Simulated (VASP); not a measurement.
Runs of VASP 6.6.1 on HgPt. The structure is that of space group P4/mmm (No. 123), or close to it. The cells are those of the table. 

| cell | gap on the mesh (eV) | pressure (GPa) |
| --- | --- | --- |
| a = 2.971, b = 2.971, c = 3.901 Å, 2 atoms | none | -3.3 |
| a = 2.951, b = 2.951, c = 3.799 Å, 2 atoms | none | (b) |
| a = 2.912, b = 2.912, c = 3.825 Å, 2 atoms | none | 9.2 |
| a = 2.991, b = 2.991, c = 3.850 Å, 2 atoms | none | -3.3 |
| a = 2.961, b = 2.961, c = 3.812 Å, 2 atoms | none | 2.4 |
| a = 2.971, b = 2.971, c = 3.863 Å, 2 atoms | none | -1.6 |
| a = 2.931, b = 2.931, c = 3.773 Å, 2 atoms | none | (c) |
| a = 2.910, b = 2.910, c = 3.747 Å, 2 atoms | none | 14.8 |
| a = 2.971, b = 2.971, c = 3.787 Å, 2 atoms | none | 2.4 |
| a = 2.971, b = 2.971, c = 3.748 Å, 2 atoms | none | (a) |
| a = 2.981, b = 2.981, c = 3.838 Å, 2 atoms | none | -1.5 |
| a = 2.941, b = 2.941, c = 3.825 Å, 2 atoms | none | 4.5 |

Alike in all rows: task single point; level LDA; potentials or basis VASP PAW LDA potentials, release 64 (Hg, Pt); no spin polarisation; k mesh 12 × 12 × 10; cutoff (eV) 520; smearing fermi-dirac 0.03 eV.

Problem. Estimate the missing entries.

Solution. (a) 4.7; (b) 4.6; (c) 9.4.

Caveats: spin-orbit coupling is left out, which moves the levels of the heavy elements; the cell stands under pressure (at least some runs); the cell stands under tension (at least some runs).

A k mesh can miss the band edges, and the runs leave out spin-orbit coupling on Hg, Pt.

A gap of «none» marks levels without a gap at the run's occupations.

Timing: 12 timed runs behind this (LDA single point; inputs of 2 atoms) took 32 to 49 s of wall time each (median 42 s), on one MPI rank of Intel Xeon 8481C. Launch command: `mpirun -np 1 vasp_std > vasp.out`. The hosts were shared with other jobs, which can slow a run.
